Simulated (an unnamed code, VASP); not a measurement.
## One calculation of MoSe2, two programs

```
CELL_PARAMETERS angstrom
3.19500 0.00000 0.00000
-1.59750 2.76695 0.00000
0.00000 0.00000 32.68329
ATOMIC_POSITIONS crystal
Se 0.33333 0.66667 0.44696
Se 0.33333 0.66667 0.55301
Mo 0.00000 0.00000 0.49999
```

Alike in both runs: task single point; functional PBE; dispersion D3(BJ); k mesh 9 × 9 × 1; occupations gaussian, width 0.02 eV; no spin polarisation.

|  | VASP | unnamed code |
| --- | --- | --- |
| version | VASP 6.6.1 | unnamed code |
| potentials or method | VASP PAW PBE potentials, release 64 (Se, Mo_sv), cutoff 400 eV | scalar-relativistic, plane waves, PAW |
| valence electrons in the cell | 26 | 46 |

|  | VASP | unnamed code | unnamed code less VASP |
| --- | --- | --- | --- |
| gap on the k mesh at the Fermi level (eV) | 1.42 | 1.42 | -0.003 |
| least direct gap on the mesh (eV) | 1.87 | 1.87 | -0.001 |
| rms of the force components (eV/Å) | 0.177 | 0.196 | +0.0193 |

VASP's potentials hold 26 valence electrons a cell and the unnamed code's 46, so a difference there can come from the potentials and not from the codes. The unnamed code's warnings: structure snapped to symmetry.

How long it took:

- unnamed code: 10 s of wall time on 2 threads of an Arm Neoverse N1, started by `dft run input.yaml --threads 2 --pin off --max-ram 6144MiB --backend cpu --events-out ev --progress --plain --runs-dir out`.

Each time is that of a single run on a host shared with other jobs, which can slow it. A run may also have computed things that aren't shown. The unnamed code was a development build. These times show the scale of the cost.
